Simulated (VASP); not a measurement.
Set up this calculation in VASP 6.6.1, as the native input.

```yaml
Task: single point
Functional: PBE
Potentials_or_basis: VASP PAW PBE potentials, release 64 (Sr_sv, Rh_pv)
Cutoff: 500 eV
k_mesh: 16 × 16 × 16
Occupations: gaussian, width 0.1 eV
Spin: no spin polarisation
Dipole_correction: no
Further_INCAR_settings: ALGO = Normal; EDIFF = 1e-06; NBANDS = 20
```

The structure of SrRh lies in POSCAR:

```
SrRh
1.0
    0.0000000000      2.9927295919      2.9927295919
    2.9927295919      0.0000000000      2.9927295919
    2.9927295919      2.9927295919      0.0000000000
Sr Rh
1 1
Direct
    0.0000000000      0.0000000000      0.0000000000
    0.5000000000      0.5000000000      0.5000000000
```

The cell was generated, and may not be a known phase.

One way to write it, as run:

INCAR

```
PREC = Accurate
ENCUT = 500
EDIFF = 1E-6
ISMEAR = 0
SIGMA = 0.1
LREAL = False
LASPH = True
NELM = 120
ALGO = Normal
ISIF = 2
LWAVE = False
LCHARG = False
GGA = PE
NBANDS = 20
GGA_COMPAT = False
```

KPOINTS

```
regular mesh
0
Gamma
  16 16 16
```

Potentials or basis: VASP PAW PBE potentials, release 64 (Sr_sv, Rh_pv).

The run is started by

```bash
$ cat potpaw_PBE.64/Sr_sv/POTCAR potpaw_PBE.64/Rh_pv/POTCAR > POTCAR
$ mpirun -np 1 vasp_std > vasp.out
```

Results of the run:

* Pressure: 0.2 GPa
* Band gap on the k mesh: zero (an odd number of electrons rules out a gap without spin polarisation)

Wall time 120 s on 1 thread of AMD EPYC (Zen 3), with other jobs on the host, peak memory 0.26 GiB.
